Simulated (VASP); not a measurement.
Crystal: Cr.

```
CELL_PARAMETERS angstrom
-1.41496 1.41496 1.41496
1.41496 -1.41496 1.41496
1.41496 1.41496 -1.41496
ATOMIC_POSITIONS crystal
Cr 0.00000 0.00000 0.00000
```

Base run:

- Program: VASP 6.6.1
- Functional: r2SCAN
- Potentials or basis: VASP PAW PBE potentials, release 64 (Cr_pv)
- Cutoff: 550 eV
- k mesh: 15 × 15 × 15
- Occupations: fermi-dirac, width 0.6 eV
- Spin: no spin polarisation

Its results: band gap on the k mesh zero (band 6 reaches 13.86 eV, above the bottom of band 7 at 10.42 eV); pressure 13.0 GPa.

Problem. The run is repeated on the same cell with these changes: cutoff from 550 eV to 520 eV; occupations from fermi-dirac, width 0.6 eV to gaussian, width 0.03 eV. What comes out?

Solution. Band gap on the k mesh zero (band 6 reaches 13.61 eV, above the bottom of band 7 at 10.20 eV); pressure 0.6 GPa.

Caveats: the PAW data sets were made with another functional, which shifts forces and pressure a little; the run has no spin polarisation.

Of two timed runs behind this (r2SCAN single point), the shorter took 27 s of wall time and the longer 42 s, on one MPI rank of Intel Xeon 6975P-C (Granite Rapids). Launch command: `mpirun -np 1 vasp_std > vasp.out`. The hosts were shared, so the times are rough.
